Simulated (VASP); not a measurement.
# RaH2 (I4/mmm) in VASP: notebook

The runs below take RaH2 through single point, with PBE.

Everything below comes from runs of VASP 6.6.1. Logs are shortened: lines on timing, memory, paths and dates and some standing lists are left out, and cuts for length are marked.

### 1 The cell of the first run

The structure is tetragonal, space group I4/mmm (No. 139). The conventional cell has a = 4.636 Å, b = 4.636 Å, c = 6.544 Å, α = 90.00°, β = 90.00°, γ = 90.00°. Ra (site symmetry 4/mmm) has 8 H at 2.84 Å within 3.7 Å. Within 3.7 Å of H (site symmetry -4m2) lie 4 Ra at 2.84 Å and 6 H at 3.27 to 3.28 Å.

### 2 Single point, PBE (23.44 Å³/atom)

Contents of INCAR:

```
SYSTEM = RaH2
PREC = Accurate ; ENCUT = 500
EDIFF = 1E-6 ; ISMEAR = 0
SIGMA = 0.05 ; LREAL = .False.
LASPH = .True. ; NELM = 120
ALGO = Normal ; ISIF = 2
LWAVE = .False. ; LCHARG = .True.
GGA = PE ; LELF = .True.
LVHAR = .True. ; NBANDS = 13
GGA_COMPAT = .False.
```

Contents of KPOINTS:

```
Automatic mesh
0
Gamma
  6 6 6
  0 0 0
```

Contents of POSCAR:

```
RaH2
1.0
   -2.3180223969      2.3180223969      3.2720006532
    2.3180223969     -2.3180223969      3.2720006532
    2.3180223969      2.3180223969     -3.2720006532
Ra H
1 2
Direct
    0.0000000000      0.0000000000      0.0000000000
    0.7500000000      0.2500000000      0.5000000000
    0.2500000000      0.7500000000      0.5000000000
```

Potentials or basis: VASP PAW PBE potentials, release 64 (Ra_sv, H).

The run is started by

```console
$ cat potpaw_PBE.64/Ra_sv/POTCAR potpaw_PBE.64/H/POTCAR > POTCAR
$ mpirun -np 1 vasp_std > vasp.out
```

OUTCAR:

```text
SYSTEM = RaH2
   PREC = Accurate
   ENCUT = 500
   EDIFF = 1E-6
   ISMEAR = 0
   LREAL = .False.
   LASPH = .True.
   NELM = 120
   ISIF = 2
   GGA = PE

 ion  position               nearest neighbor table
   1  0.000  0.000  0.000-
   2  0.750  0.250  0.500-
   3  0.250  0.750  0.500-

  LATTYP: Found a body centered tetragonal cell.
 ALAT       =     4.6360447938
 C/A-ratio  =     1.4115483343

  Lattice vectors:

 A1 = (  -2.3180223969,   2.3180223969,   3.2720006532)
 A2 = (   2.3180223969,  -2.3180223969,   3.2720006532)
 A3 = (   2.3180223969,   2.3180223969,  -3.2720006532)

Analysis of symmetry for initial positions (statically):
=====================================================================
 Subroutine PRICEL returns:
 Original cell was already a primitive cell.

 Routine SETGRP: Setting up the symmetry group for a
 body centered tetragonal supercell.

 Subroutine GETGRP returns: Found 16 space group operations
 (whereof 16 operations were pure point group operations)
 out of a pool of 16 trial point group operations.

The static configuration has the point symmetry D_4h.

Analysis of symmetry for dynamics (positions and initial velocities):
=====================================================================
 Subroutine PRICEL returns:
 Original cell was already a primitive cell.

 Routine SETGRP: Setting up the symmetry group for a
 body centered tetragonal supercell.

 Subroutine GETGRP returns: Found 16 space group operations
 (whereof 16 operations were pure point group operations)
 out of a pool of 16 trial point group operations.

The dynamic configuration has the point symmetry D_4h.

 Subroutine INISYM returns: Found 16 space group operations
 (whereof 16 operations are pure point group operations),
 and found     1 'primitive' translations

----------------------------------------------------------------------------------------

                                     Primitive cell

  volume of cell :      70.3248

  direct lattice vectors                    reciprocal lattice vectors
    -2.318022397  2.318022397  3.272000653     0.000000000  0.215701108  0.152811705
     2.318022397 -2.318022397  3.272000653     0.215701108  0.000000000  0.152811705
     2.318022397  2.318022397 -3.272000653     0.215701108  0.215701108  0.000000000

  length of vectors
     4.631678307  4.631678307  4.631678307     0.264345201  0.264345201  0.305047433

  position of ions in fractional coordinates (direct lattice)
     0.000000000  0.000000000  0.000000000
     0.750000000  0.250000000  0.500000000
     0.250000000  0.750000000  0.500000000

  ion indices of the primitive-cell ions
   primitive index   ion index
                 1           1
                 2           2
                 3           3

----------------------------------------------------------------------------------------

 KPOINTS: Automatic mesh

Automatic generation of k-mesh.
 Grid dimensions read from file:
 generate k-points for:    6    6    6

 Generating k-lattice:

  Cartesian coordinates                     Fractional coordinates (reciprocal lattice)
     0.000000000  0.035950185  0.025468618     0.166666667  0.000000000  0.000000000
     0.035950185  0.000000000  0.025468618     0.000000000  0.166666667  0.000000000
     0.035950185  0.035950185  0.000000000     0.000000000  0.000000000  0.166666667

  Length of vectors
     0.044057534  0.044057534  0.050841239

  Shift w.r.t. Gamma in fractional coordinates (k-lattice)
     0.000000000  0.000000000  0.000000000

 Subroutine IBZKPT returns following result:
 ===========================================

 Found     30 irreducible k-points:

 Following reciprocal coordinates:
            Coordinates               Weight
  0.000000  0.000000  0.000000      1.000000
  0.166667 -0.000000  0.000000      8.000000
  0.333333 -0.000000  0.000000      8.000000
  0.500000 -0.000000  0.000000      4.000000
  0.166667  0.166667  0.000000      8.000000
  0.333333  0.166667  0.000000     16.000000
[... 16 lines left out ...]
 -0.333333 -0.333333  0.166667      8.000000
 -0.166667 -0.333333  0.166667      8.000000
 [... further k-points ...]
   k-points           NKPTS =     30   k-points in BZ     NKDIM =     30   number of bands    NBANDS=     13
   number of dos      NEDOS =    301   number of ions     NIONS =      3
   total plane-waves  NPLWV =  46656
   dimension x,y,z NGX =    36 NGY =   36 NGZ =   36
   dimension x,y,z NGXF=    72 NGYF=   72 NGZF=   72
   ions per type =               1   2
   NGX,Y,Z   is equivalent  to a cutoff of  12.92, 12.92, 12.92 a.u.
   NGXF,Y,Z  is equivalent  to a cutoff of  25.84, 25.84, 25.84 a.u.
 SYSTEM =  RaH2
   PREC   = accura    normal or accurate (medium, high low for compatibility)
   ISTART =      0    job   : 0-new  1-cont  2-samecut
   ICHARG =      2    charge: 1-file 2-atom 10-const
   ISPIN  =      1    spin polarized calculation?
   LNONCOLLINEAR =      F non collinear calculations
   LSORBIT =      F    spin-orbit coupling
   LASPH  =      T    aspherical Exc in radial PAW
   ENCUT  =  500.0 eV  36.75 Ry    6.06 a.u.   8.44  8.44  8.44*2*pi/ulx,y,z
   NELM   =    120;   NELMIN=  2; NELMDL= -5     # of ELM steps
   EDIFF  = 0.1E-05   stopping-criterion for ELM
   LREAL  =      F    real-space projection
   EDIFFG = 0.1E-04   stopping-criterion for IOM
   NSW    =      0    number of steps for IOM
   IBRION =     -1    ionic relax: 0-MD 1-quasi-New 2-CG
   NFREE  =      0    steps in history (QN), initial steepest desc. (CG)
   ISIF   =      2    stress and relaxation
   ISYM   =      2    0-nonsym 1-usesym 2-fastsym
   POTIM  = 0.5000    time-step for ionic-motion
   TEBEG  =    0.0;   TEEND  =   0.0 temperature during run
   PSTRESS=    0.0 pullay stress
   NELECT =      12.0000    total number of electrons
   NUPDOWN=      -1.0000    fix difference up-down
   EMIN   =  10.00;   EMAX   =-10.00  energy-range for DOS
[... 5 lines left out ...]
     AMIX     =   0.40;   BMIX     =  1.00
     AMIX_MAG =   1.60;   BMIX_MAG =  1.00
  volume/ion in A,a.u.               =      23.44       158.19
  Fermi-wavevector in a.u.,A,eV,Ry     =   0.908028  1.715923 11.218195  0.824514
  Thomas-Fermi vector in A             =   2.031905
   LORBIT       =      0    0 simple, 1 ext, 2 COOP (PROOUT), +10 PAW based schemes
   GGA     = PE    functional components
   LHFCALC =     F    Hartree Fock is set to
   AEXX    =    0.0000 exact exchange contribution
   IVDW    =     0    specifies the selected vdW correction
   LEPSILON=     F    determine dielectric tensor
   LRPA    =     F    only Hartree local field effects (RPA)
 non-spin polarized calculation
 Gauss-broadening in eV      SIGMA  =   0.05
  energy-cutoff  :      500.00
  volume of cell :       70.32
 maximum number of plane-waves:      1811
 NGX is ok and might be reduce to    36
   NGX = 17   NGY = 17   NGZ = 17

 number of electron      12.0000000 magnetization

 Free energy of the ion-electron system (eV)
  ---------------------------------------------------
  ext. energy  EPLUGINS =         0.00000000
  ---------------------------------------------------
  free energy    TOTEN  =        -9.24220313 eV

  energy without entropy =       -9.24220313  energy(sigma->0) =       -9.24220313

 E-fermi :   1.1011     XC(G=0):  -7.6769

 val. band max:        0.8163517110   @ k =   0.0000   0.0000   0.0000
 cond. band min:       2.4408802167   @ k =   0.5000   0.5000   0.0000
 fundamental gap:      1.6245285057
 Fermi energy:         1.1010605017

 k-point     1 :       0.0000    0.0000    0.0000
  band No.  band energies     occupation
      1     -27.5832      2.00000
      2      -9.1017      2.00000
      3      -9.1007      2.00000
      4      -9.1007      2.00000
      5      -2.4720      2.00000
      6       0.8164      2.00000
      7       4.8632      0.00000
      8       4.8632      0.00000
      9       4.8734      0.00000
     10       7.0424      0.00000
     11       7.0611      0.00000
     12       8.4275      0.00000
     13       8.8539      0.00000

 k-point     2 :       0.1667   -0.0000    0.0000
  band No.  band energies     occupation
      1     -27.5767      2.00000
      2      -9.2912      2.00000
      3      -9.1210      2.00000
      4      -9.1207      2.00000
      5      -2.0280      2.00000
      6       0.4251      2.00000
      7       5.0505      0.00000
      8       5.0588      0.00000
      9       5.6943      0.00000
     10       6.6401      0.00000
     11       6.6522      0.00000
     12       7.3446      0.00000
     13       9.7358      0.00000

 k-point     3 :       0.3333   -0.0000    0.0000
  band No.  band energies     occupation
      1     -27.5637      2.00000
      2      -9.6271      2.00000
      3      -9.1601      2.00000
      4      -9.1596      2.00000
      5      -1.3593      2.00000
      6       0.2516      2.00000
      7       5.0314      0.00000
      8       5.0443      0.00000
      9       5.9564      0.00000
     10       7.0858      0.00000
     11       7.0865      0.00000
     12       8.1764      0.00000
     13       9.8224      0.00000
[... 305 lines left out ...]
 k-point    23 :      -0.3333   -0.3333    0.1667
  band No.  band energies     occupation
      1     -27.5549      2.00000
      2      -9.6273      2.00000
      3      -9.3686      2.00000
      4      -9.2326      2.00000
      5      -0.4270      2.00000
      6      -0.2692      2.00000
      7       3.6995      0.00000
      8       5.6759      0.00000
      9       6.4763      0.00000
     10       7.6256      0.00000
     11       8.5927      0.00000
     12       8.7014      0.00000
     13       9.4681      0.00000

 k-point    24 :      -0.1667   -0.3333    0.1667
  band No.  band energies     occupation
      1     -27.5636      2.00000
      2      -9.5439      2.00000
      3      -9.2131      2.00000
      4      -9.2006      2.00000
      5      -1.1209      2.00000
      6      -0.0683      2.00000
      7       4.3526      0.00000
      8       5.4706      0.00000
      9       6.0228      0.00000
     10       7.2029      0.00000
     11       7.6440      0.00000
     12       8.2495      0.00000
     13       9.8719      0.00000

 [... further k-points ...]

------------------------ aborting loop because EDIFF is reached ----------------------------------------

  FORCE on cell =-STRESS in cart. coord.  units (eV):
  Direction    XX          YY          ZZ          XY          YZ          ZX
  --------------------------------------------------------------------------------------
  -------------------------------------------------------------------------------------
  Total       -0.0421017     -0.0421017     -0.0183217      0.0000000     -0.0000000      0.0000000
  in kB       -0.9591825     -0.9591825     -0.4174150      0.0000000     -0.0000000      0.0000000
  external PRESSURE =      -0.7785933 kB  Pullay stress =       0.0000000 kB

 VOLUME and BASIS-vectors are now :
 -----------------------------------------------------------------------------
  energy-cutoff  :      500.00
  volume of cell :       70.32
      direct lattice vectors                 reciprocal lattice vectors
    -2.318022397  2.318022397  3.272000653     0.000000000  0.215701108  0.152811705
     2.318022397 -2.318022397  3.272000653     0.215701108  0.000000000  0.152811705
     2.318022397  2.318022397 -3.272000653     0.215701108  0.215701108  0.000000000

 POSITION                                       TOTAL-FORCE (eV/Angst)
 -----------------------------------------------------------------------------------
      0.00000      0.00000      0.00000        -0.000000     -0.000000      0.000000
      0.00000      2.31802      1.63600        -0.000000      0.000000      0.000000
      2.31802      0.00000      1.63600         0.000000     -0.000000     -0.000000
 -----------------------------------------------------------------------------------
    total drift:                               -0.000000      0.000000      0.000000

  FREE ENERGIE OF THE ION-ELECTRON SYSTEM (eV)
  ---------------------------------------------------
  free  energy   TOTEN  =        -9.2422031292 eV

  energy  without entropy=       -9.2422031292  energy(sigma->0) =       -9.24220313
```

It used 87 s of CPU time on 1 thread of Intel Xeon 8259CL (shared host).

What came out:

- Free energy: -9.2422 eV
- Pressure: -0.1 GPa
- Band gap on the k mesh: 1.62 eV (least direct gap 1.87 eV)

Caveat: spin-orbit coupling is left out, which moves the levels of the heavy elements. A k mesh can miss the band edges.

### 3 Single point, PBE (22.15 Å³/atom)

This run uses another cell than the first one, of 22.15 Å³/atom.

Contents of INCAR:

```
SYSTEM = RaH2
PREC = Accurate
ENCUT = 500
EDIFF = 1E-6
ISMEAR = 0
SIGMA = 0.05
LREAL = .False.
LASPH = .True.
NELM = 120
ALGO = Normal
ISIF = 2
LWAVE = .False.
LCHARG = .False.
GGA = PE
NBANDS = 13
GGA_COMPAT = .False.
```

Contents of KPOINTS:

```
regular mesh
0
Gamma
  8 8 8
  0 0 0
```

Contents of POSCAR:

```
RaH2
1.0
   -2.2747214906      2.2747214906      3.2108793311
    2.2747214906     -2.2747214906      3.2108793311
    2.2747214906      2.2747214906     -3.2108793311
Ra H
1 2
Direct
    0.0000000000      0.0000000000      0.0000000000
    0.7500000000      0.2500000000      0.5000000000
    0.2500000000      0.7500000000      0.5000000000
```

Potentials or basis: VASP PAW PBE potentials, release 64 (Ra_sv, H).

The run is started by

```console
$ cat potpaw_PBE.64/Ra_sv/POTCAR potpaw_PBE.64/H/POTCAR > POTCAR
$ mpirun -np 1 vasp_std > vasp.out
```

Run time: 3.6 min. Hardware: 1 thread of Intel Xeon 8259CL, shared host; peak memory 0.25 GiB.

The run converged. Its results:

```
Free energy            : -9.2242 eV
Pressure               : 1.5 GPa
Band gap on the k mesh : 1.59 eV (least direct gap 1.67 eV)
```

Levels at points of the mesh, in eV from the valence-band top:
| k point | band 2 | band 3 | band 4 | band 5 | band 6 | band 7 | band 8 | band 9 | band 10 | band 11 |
| --- | --- | --- | --- | --- | --- | --- | --- | --- | --- | --- |
| (0.00, 0.00, 0.00) | -9.72 | -9.72 | -9.72 | -3.38 | 0.00 | 4.13 | 4.13 | 4.14 | 6.44 | 6.46 |
| (0.50, 0.00, 0.00) | -10.54 | -9.81 | -9.81 | -2.17 | -0.09 | 4.14 | 4.16 | 5.21 | 7.37 | 7.91 |
| (0.50, 0.50, 0.00) | -10.54 | -9.97 | -9.97 | -1.65 | -0.08 | 1.59 | 7.09 | 7.10 | 8.08 | 8.22 |
| (0.50, 0.50, 0.50) | -10.54 | -9.97 | -9.97 | -1.66 | -0.08 | 1.59 | 7.09 | 7.09 | 8.08 | 8.22 |

Caveat: spin-orbit coupling is left out, which moves the levels of the heavy elements.

### 4 Single point, PBE (22.50 Å³/atom)

This run uses another cell than the first one, of 22.50 Å³/atom.

Contents of INCAR:

```
ALGO = Normal
EDIFF = 1E-6
ENCUT = 500
GGA = PE
GGA_COMPAT = F
ISIF = 2
ISMEAR = 0
LASPH = T
LCHARG = F
LREAL = F
LWAVE = F
NBANDS = 13
NELM = 120
PREC = Accurate
SIGMA = 0.05
```

Contents of KPOINTS:

```
k-points
0
Gamma
  8 8 8
```

Contents of POSCAR:

```
RaH2
1.0
   -2.2866939295      2.2866939295      3.2277790073
    2.2866939295     -2.2866939295      3.2277790073
    2.2866939295      2.2866939295     -3.2277790073
Ra H
1 2
Direct
    0.0000000000      0.0000000000      0.0000000000
    0.7500000000      0.2500000000      0.5000000000
    0.2500000000      0.7500000000      0.5000000000
```

The run is started by

```console
$ cat potpaw_PBE.64/Ra_sv/POTCAR potpaw_PBE.64/H/POTCAR > POTCAR
$ mpirun -np 1 vasp_std > vasp.out
```

It took 3 min on 1 thread of Intel Xeon 8259CL, shared host; peak memory 0.25 GiB.

It converged, with:

| Property | Result |
| --- | --- |
| Free energy | -9.2330 eV |
| Pressure | 1.0 GPa |
| Band gap on the k mesh | 1.60 eV (least direct gap 1.73 eV) |

Levels at points of the mesh, in eV from the valence-band top:
| k point | band 4 | band 5 | band 6 | band 7 | band 8 | band 9 |
| --- | --- | --- | --- | --- | --- | --- |
| (0.00, 0.00, 0.00) | -9.78 | -3.35 | 0.00 | 4.10 | 4.10 | 4.12 |
| (0.50, 0.00, 0.00) | -9.86 | -2.15 | -0.13 | 4.12 | 4.14 | 5.19 |
| (0.50, 0.50, 0.00) | -10.01 | -1.63 | -0.13 | 1.60 | 7.03 | 7.04 |
| (0.50, 0.50, 0.50) | -10.02 | -1.63 | -0.13 | 1.60 | 7.03 | 7.03 |

Caveat: spin-orbit coupling is left out, which moves the levels of the heavy elements.

### 5 Summary

| cell | k mesh | gap on the mesh (eV) | pressure (GPa) |
| --- | --- | --- | --- |
| a = 4.632 Å, angles 119.9, 119.9, 90.1°, 3 atoms | 6 × 6 × 6 | 1.62 | -0.1 |
| a = 4.545 Å, angles 119.9, 119.9, 90.1°, 3 atoms | 8 × 8 × 8 | 1.59 | 1.5 |
| a = 4.569 Å, angles 119.9, 119.9, 90.1°, 3 atoms | 8 × 8 × 8 | 1.60 | 1.0 |

Alike in all rows: task single point; level PBE; potentials or basis VASP PAW PBE potentials, release 64 (Ra_sv, H); no spin polarisation; cutoff (eV) 500; smearing gaussian 0.05 eV.

Caveats: spin-orbit coupling is left out, which moves the levels of the heavy elements.

Absolute energies hang on the potentials; compare differences alone.
